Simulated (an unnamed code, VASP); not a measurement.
Two plane-wave programs on Nb

```
Nb
1.0
    -1.60117    1.60117    1.60117
     1.60117   -1.60117    1.60117
     1.60117    1.60117   -1.60117
Nb
1
Direct
  0.00000 0.00000 0.00000
```

Alike in both runs: task single point; functional LDA; k mesh 22 × 22 × 22; occupations fermi-dirac, width 0.1 eV; no spin polarisation.

|  | VASP | unnamed code |
| --- | --- | --- |
| version | VASP 6.6.1 | unnamed code |
| potentials or method | VASP PAW LDA potentials, release 64 (Nb_sv), cutoff 520 eV | plane waves (420 eV) with PAW, scalar-relativistic |
| valence electrons in the cell | 13 | 13 |

VASP gave:

| Item | Value |
| --- | --- |
| pressure (GPa) | 8.7 |

**Question.** Which values does the unnamed code return?

**Answer.** Pressure (GPa): 8.8.

LDA's correlation is that of Perdew and Zunger in VASP and of Perdew and Wang (1992) in the unnamed code.
